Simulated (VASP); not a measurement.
# BeCdS4 (I-4) in VASP: single point with PBE

Aim: the single point of BeCdS4 with PBE.

All numbers are computed with VASP 6.6.1; they aren't measurements. Logs are shortened: lines on timing, memory, paths and dates and some standing lists are left out, and cuts for length are marked.

**1. The cell of the first run**

Symmetry: I-4, No. 82, tetragonal system. The conventional cell has a = 4.441 Å, b = 4.441 Å, c = 12.043 Å, α = 90.00°, β = 90.00°, γ = 90.00°. Be (site symmetry -4) has 4 S at 2.10 Å within 2.8 Å. Cd (site symmetry -4) has 12 S at 2.72 to 3.78 Å and 4 Be at 3.74 Å within 3.8 Å. Within 2.8 Å of S (site symmetry 1) lie 1 Be at 2.10 Å and 1 S at 2.12 Å and 1 Cd at 2.72 Å.

**2. Single point, PBE (atoms taken out)**

INCAR

```
SYSTEM = BeCdS4
PREC = Accurate
ENCUT = 600
EDIFF = 1E-6
ISMEAR = 0
SIGMA = 0.2
LREAL = .False.
LASPH = .True.
NELM = 120
ALGO = Normal
ISIF = 2
LWAVE = .False.
LCHARG = .False.
GGA = PE
NBANDS = 28
GGA_COMPAT = .False.
```

KPOINTS

```
Automatic mesh
0
Gamma
  4 4 4
  0 0 0
```

POSCAR

```
BeCdS4
1.0
   -2.2204422717      2.2204422717      6.0214255712
    2.2204422717     -2.2204422717      6.0214255712
    2.2204422717      2.2204422717     -6.0214255712
Be Cd S
1 1 4
Direct
    0.0000000000      0.0000000000      0.0000000000
    0.2500000000      0.7500000000      0.5000000000
    0.7215267021      0.5586193846      0.4893507257
    0.0692686589      0.2321759764      0.5106492743
    0.7678240236      0.2784732979      0.8370926825
    0.4413806154      0.9307313411      0.1629073175
```

Potentials or basis: VASP PAW PBE potentials, release 64 (Be, Cd, S).

Command:

```
> cat potpaw_PBE.64/Be/POTCAR potpaw_PBE.64/Cd/POTCAR potpaw_PBE.64/S/POTCAR > POTCAR
> mpirun -np 1 vasp_std > vasp.out
```

OUTCAR:

```text
SYSTEM = BeCdS4
   PREC = Accurate
   ENCUT = 600
   EDIFF = 1E-6
   ISMEAR = 0
   LREAL = .False.
   LASPH = .True.
   NELM = 120
   ISIF = 2
   GGA = PE

 ion  position               nearest neighbor table
   1  0.000  0.000  0.000-   4 2.10   5 2.10   6 2.10   3 2.10
   2  0.250  0.750  0.500-   6 2.72   3 2.72   4 2.72   5 2.72
   3  0.722  0.559  0.489-   1 2.10   4 2.12   2 2.72
   4  0.069  0.232  0.511-   1 2.10   3 2.12   2 2.72
   5  0.768  0.278  0.837-   1 2.10   6 2.12   2 2.72
   6  0.441  0.931  0.163-   1 2.10   5 2.12   2 2.72

  LATTYP: Found a body centered tetragonal cell.
 ALAT       =     4.4408845434
 C/A-ratio  =     2.7118136094

  Lattice vectors:

 A1 = (  -2.2204422717,   2.2204422717,   6.0214255712)
 A2 = (   2.2204422717,  -2.2204422717,   6.0214255712)
 A3 = (   2.2204422717,   2.2204422717,  -6.0214255712)

Analysis of symmetry for initial positions (statically):
=====================================================================
 Subroutine PRICEL returns:
 Original cell was already a primitive cell.

 Routine SETGRP: Setting up the symmetry group for a
 body centered tetragonal supercell.

 Subroutine GETGRP returns: Found  4 space group operations
 (whereof  4 operations were pure point group operations)
 out of a pool of 16 trial point group operations.

The static configuration has the point symmetry S_4 .

Analysis of symmetry for dynamics (positions and initial velocities):
=====================================================================
 Subroutine PRICEL returns:
 Original cell was already a primitive cell.

 Routine SETGRP: Setting up the symmetry group for a
 body centered tetragonal supercell.

 Subroutine GETGRP returns: Found  4 space group operations
 (whereof  4 operations were pure point group operations)
 out of a pool of 16 trial point group operations.

The dynamic configuration has the point symmetry S_4 .

 Subroutine INISYM returns: Found  4 space group operations
 (whereof  4 operations are pure point group operations),
 and found     1 'primitive' translations

----------------------------------------------------------------------------------------

                                     Primitive cell

  volume of cell :     118.7513

  direct lattice vectors                    reciprocal lattice vectors
    -2.220442272  2.220442272  6.021425571     0.000000000  0.225180364  0.083036815
     2.220442272 -2.220442272  6.021425571     0.225180364  0.000000000  0.083036815
     2.220442272  2.220442272 -6.021425571     0.225180364  0.225180364  0.000000000

  length of vectors
     6.791045109  6.791045109  6.791045109     0.240002727  0.240002727  0.318453125

  position of ions in fractional coordinates (direct lattice)
     0.000000000  0.000000000  0.000000000
     0.250000000  0.750000000  0.500000000
     0.721526702  0.558619385  0.489350726
     0.069268659  0.232175976  0.510649274
     0.767824024  0.278473298  0.837092682
     0.441380615  0.930731341  0.162907318

  ion indices of the primitive-cell ions
   primitive index   ion index
                 1           1
                 2           2
                 3           3
                 4           4
                 5           5
                 6           6

----------------------------------------------------------------------------------------

 KPOINTS: Automatic mesh

Automatic generation of k-mesh.
 Grid dimensions read from file:
 generate k-points for:    4    4    4

 Generating k-lattice:

  Cartesian coordinates                     Fractional coordinates (reciprocal lattice)
     0.000000000  0.056295091  0.020759204     0.250000000 -0.000000000  0.000000000
     0.056295091  0.000000000  0.020759204    -0.000000000  0.250000000  0.000000000
     0.056295091  0.056295091  0.000000000     0.000000000  0.000000000  0.250000000

  Length of vectors
     0.060000682  0.060000682  0.079613281

  Shift w.r.t. Gamma in fractional coordinates (k-lattice)
     0.000000000  0.000000000  0.000000000

 Subroutine IBZKPT returns following result:
 ===========================================

 Found     14 irreducible k-points:

 Following reciprocal coordinates:
            Coordinates               Weight
  0.000000  0.000000  0.000000      1.000000
  0.250000  0.000000  0.000000      8.000000
  0.500000  0.000000  0.000000      4.000000
  0.250000  0.250000  0.000000      8.000000
  0.500000  0.250000  0.000000      8.000000
  0.500000 -0.250000 -0.250000      8.000000
 -0.250000  0.250000  0.000000      4.000000
  0.500000  0.500000  0.000000      2.000000
  0.250000  0.250000  0.250000      2.000000
 -0.250000  0.250000  0.250000      4.000000
  0.500000  0.500000  0.250000      4.000000
 -0.250000  0.500000  0.250000      8.000000
 -0.250000 -0.250000  0.250000      2.000000
  0.500000  0.500000  0.500000      1.000000
   k-points           NKPTS =     14   k-points in BZ     NKDIM =     14   number of bands    NBANDS=     28
   number of dos      NEDOS =    301   number of ions     NIONS =      6
   total plane-waves  NPLWV = 157464
   dimension x,y,z NGX =    54 NGY =   54 NGZ =   54
   dimension x,y,z NGXF=   108 NGYF=  108 NGZF=  108
   ions per type =               1   1   4
   NGX,Y,Z   is equivalent  to a cutoff of  13.22, 13.22, 13.22 a.u.
   NGXF,Y,Z  is equivalent  to a cutoff of  26.44, 26.44, 26.44 a.u.
 SYSTEM =  BeCdS4
   PREC   = accura    normal or accurate (medium, high low for compatibility)
   ISTART =      0    job   : 0-new  1-cont  2-samecut
   ICHARG =      2    charge: 1-file 2-atom 10-const
   ISPIN  =      1    spin polarized calculation?
   LNONCOLLINEAR =      F non collinear calculations
   LSORBIT =      F    spin-orbit coupling
   LASPH  =      T    aspherical Exc in radial PAW
   ENCUT  =  600.0 eV  44.10 Ry    6.64 a.u.  13.56 13.56 13.56*2*pi/ulx,y,z
   NELM   =    120;   NELMIN=  2; NELMDL= -5     # of ELM steps
   EDIFF  = 0.1E-05   stopping-criterion for ELM
   LREAL  =      F    real-space projection
   EDIFFG = 0.1E-04   stopping-criterion for IOM
   NSW    =      0    number of steps for IOM
   IBRION =     -1    ionic relax: 0-MD 1-quasi-New 2-CG
   NFREE  =      0    steps in history (QN), initial steepest desc. (CG)
   ISIF   =      2    stress and relaxation
   ISYM   =      2    0-nonsym 1-usesym 2-fastsym
   POTIM  = 0.5000    time-step for ionic-motion
   TEBEG  =    0.0;   TEEND  =   0.0 temperature during run
   PSTRESS=    0.0 pullay stress
   NELECT =      38.0000    total number of electrons
   NUPDOWN=      -1.0000    fix difference up-down
   EMIN   =  10.00;   EMAX   =-10.00  energy-range for DOS
   EFERMI =   0.00;   METHOD = LEGACY
   ISMEAR =     0;   SIGMA  =   0.20  broadening in eV -4-tet -1-fermi 0-gaus
   EFERMI_NEDOS =   21; number of points for ismear=-14 and -15
   IALGO  =     38    algorithm
   IMIX   =      4    mixing-type and parameters
     AMIX     =   0.40;   BMIX     =  1.00
     AMIX_MAG =   1.60;   BMIX_MAG =  1.00
  volume/ion in A,a.u.               =      19.79       133.56
  Fermi-wavevector in a.u.,A,eV,Ry     =   1.119756  2.116031 17.059702  1.253853
  Thomas-Fermi vector in A             =   2.256397
   LORBIT       =      0    0 simple, 1 ext, 2 COOP (PROOUT), +10 PAW based schemes
   GGA     = PE    functional components
   LHFCALC =     F    Hartree Fock is set to
   AEXX    =    0.0000 exact exchange contribution
   IVDW    =     0    specifies the selected vdW correction
   LEPSILON=     F    determine dielectric tensor
   LRPA    =     F    only Hartree local field effects (RPA)
 non-spin polarized calculation
 Gauss-broadening in eV      SIGMA  =   0.20
  energy-cutoff  :      600.00
  volume of cell :      118.75
 maximum number of plane-waves:      3993
   NGX = 27   NGY = 27   NGZ = 27

 number of electron      38.0000001 magnetization

 Free energy of the ion-electron system (eV)
  ---------------------------------------------------
  ext. energy  EPLUGINS =         0.00000000
  ---------------------------------------------------
  free energy    TOTEN  =       -21.78472608 eV

  energy without entropy =      -21.75052582  energy(sigma->0) =      -21.76762595

 E-fermi :   3.9798     XC(G=0):  -9.5464

 val. band max:        3.8514292006   @ k =  -0.2500   0.2500   0.0000
 cond. band min:       4.0432679827   @ k =  -0.2500   0.2500   0.2500
 fundamental gap:      0.1918387821
 Fermi energy:         3.9798035330

 k-point     1 :       0.0000    0.0000    0.0000
  band No.  band energies     occupation
      1     -11.5907      2.00000
      2     -10.7020      2.00000
      3      -7.1050      2.00000
      4      -7.1050      2.00000
      5      -4.8869      2.00000
      6      -4.7925      2.00000
[... 20 lines left out ...]
     27      10.4664      0.00000
     28      10.8553      0.00000

 k-point     2 :       0.2500    0.0000    0.0000
  band No.  band energies     occupation
      1     -11.3713      2.00000
      2     -10.7073      2.00000
      3      -7.4127      2.00000
      4      -7.3149      2.00000
      5      -4.8907      2.00000
      6      -4.8644      2.00000
[... 20 lines left out ...]
     27      10.3968      0.00000
     28      10.6747      0.00000

 k-point     3 :       0.5000    0.0000    0.0000
  band No.  band energies     occupation
      1     -10.9986      2.00000
      2     -10.8414      2.00000
      3      -7.7382      2.00000
      4      -7.5395      2.00000
      5      -4.9470      2.00000
      6      -4.9309      2.00000
[... 20 lines left out ...]
     27      10.7475      0.00000
     28      11.0514      0.00000

 k-point     4 :       0.2500    0.2500    0.0000
  band No.  band energies     occupation
      1     -11.1485      2.00000
      2     -10.7145      2.00000
      3      -7.6073      2.00000
      4      -7.5221      2.00000
      5      -4.9422      2.00000
      6      -4.8405      2.00000
[... 20 lines left out ...]
     27      10.5690      0.00000
     28      11.3173      0.00000

 k-point     5 :       0.5000    0.2500    0.0000
  band No.  band energies     occupation
      1     -10.8824      2.00000
      2     -10.7307      2.00000
      3      -7.8713      2.00000
      4      -7.6799      2.00000
      5      -4.9042      2.00000
      6      -4.8799      2.00000
[... 20 lines left out ...]
     27      10.7143      0.00000
     28      11.3787      0.00000

 k-point     6 :       0.5000   -0.2500   -0.2500
  band No.  band energies     occupation
      1     -10.8824      2.00000
      2     -10.7309      2.00000
      3      -7.8362      2.00000
      4      -7.7178      2.00000
      5      -4.9065      2.00000
      6      -4.8777      2.00000
[... 153 lines left out ...]
      5      -4.9441      2.00000
      6      -4.8451      2.00000
[... 20 lines left out ...]
     27      10.8013      0.00000
     28      11.0029      0.00000

 k-point    12 :      -0.2500    0.5000    0.2500
  band No.  band energies     occupation
      1     -11.2585      2.00000
      2     -10.8421      2.00000
      3      -7.4542      2.00000
      4      -7.2887      2.00000
      5      -4.9047      2.00000
      6      -4.8626      2.00000
[... 20 lines left out ...]
     27      10.6003      0.00000
     28      11.1548      0.00000

 k-point    13 :      -0.2500   -0.2500    0.2500
  band No.  band energies     occupation
      1     -11.5152      2.00000
      2     -10.8045      2.00000
      3      -7.1019      2.00000
      4      -7.1019      2.00000
      5      -4.8803      2.00000
      6      -4.7899      2.00000
[... 20 lines left out ...]
     27      10.0537      0.00000
     28      10.5428      0.00000

 k-point    14 :       0.5000    0.5000    0.5000
  band No.  band energies     occupation
      1     -11.4106      2.00000
      2     -10.9357      2.00000
      3      -7.0989      2.00000
      4      -7.0989      2.00000
      5      -4.8718      2.00000
      6      -4.7921      2.00000
[... 20 lines left out ...]
     27       9.5437      0.00000
     28      10.6179      0.00000

------------------------ aborting loop because EDIFF is reached ----------------------------------------

  FORCE on cell =-STRESS in cart. coord.  units (eV):
  Direction    XX          YY          ZZ          XY          YZ          ZX
  --------------------------------------------------------------------------------------
  -------------------------------------------------------------------------------------
  Total        0.0031000      0.0031000      0.2142300      0.0000008      0.0000000     -0.0000000
  in kB        0.0418241      0.0418241      2.8903641      0.0000112      0.0000000     -0.0000000
  external PRESSURE =       0.9913374 kB  Pullay stress =       0.0000000 kB

 VOLUME and BASIS-vectors are now :
 -----------------------------------------------------------------------------
  energy-cutoff  :      600.00
  volume of cell :      118.75
      direct lattice vectors                 reciprocal lattice vectors
    -2.220442272  2.220442272  6.021425571     0.000000000  0.225180364  0.083036815
     2.220442272 -2.220442272  6.021425571     0.225180364  0.000000000  0.083036815
     2.220442272  2.220442272 -6.021425571     0.225180364  0.225180364  0.000000000

 POSITION                                       TOTAL-FORCE (eV/Angst)
 -----------------------------------------------------------------------------------
      0.00000      0.00000      0.00000         0.000000      0.000000      0.000000
      2.22044     -0.00000      3.01071        -0.000000      0.000000      0.000000
      0.72485      1.44830      4.76172        -0.058960      0.073419      0.050321
      1.49559      0.77214     -1.25971         0.058960     -0.073419      0.050321
      0.77214      2.94529      1.25971        -0.073419     -0.058960     -0.050321
      1.44830     -0.72485      7.28114         0.073419      0.058960     -0.050321
 -----------------------------------------------------------------------------------
    total drift:                                0.000000      0.000000      0.000000

  FREE ENERGIE OF THE ION-ELECTRON SYSTEM (eV)
  ---------------------------------------------------
  free  energy   TOTEN  =       -21.7847260793 eV

  energy  without entropy=      -21.7505258186  energy(sigma->0) =      -21.76762595
```

Wall time 1.7 min (1 thread of Intel Xeon (Emerald Rapids), shared host); peak memory 0.41 GiB.

Results:

```yaml
Free_energy: -21.7847 eV
Pressure: 0.1 GPa
Largest_force: 0.107 eV/Å
Band_gap_on_the_k_mesh: zero (bands 19 and 20 overlap by 0.43 eV)
```

Forces in eV/Å, atoms in the order of the input:
```
Be   0.000  0.000  0.000
Cd   0.000  0.000  0.000
S   -0.059  0.073  0.050
S    0.059 -0.073  0.050
S   -0.073 -0.059 -0.050
S    0.073  0.059 -0.050
```

Levels at points of the mesh, in eV from the Fermi level:
```
           k point  band 15  band 16  band 17  band 18  band 19  band 20  band 21  band 22  band 23  band 24
(0.00, 0.00, 0.00)    -3.31    -3.07    -1.92    -1.13    -1.13     1.21     1.93     1.93     4.33     5.33
(0.50, 0.00, 0.00)    -3.57    -2.63    -2.03    -1.56    -0.84     0.21     0.61     3.71     4.28     4.99
(0.50, 0.50, 0.00)    -3.26    -2.25    -1.37     0.28     0.30     0.86     2.48     2.72     3.86     3.99
(0.50, 0.50, 0.50)    -3.06    -3.06    -2.34    -1.34    -1.34     1.10     1.93     1.93     4.47     4.47
```

Caveat: the k points lie up to 0.38 Å⁻¹ apart; the cell differs from its parent crystal (atoms taken out); semilocal functionals underestimate gaps, and a narrow one can read as zero.

The gap in the log of VASP goes by the Fermi energy; the results here count the filled bands.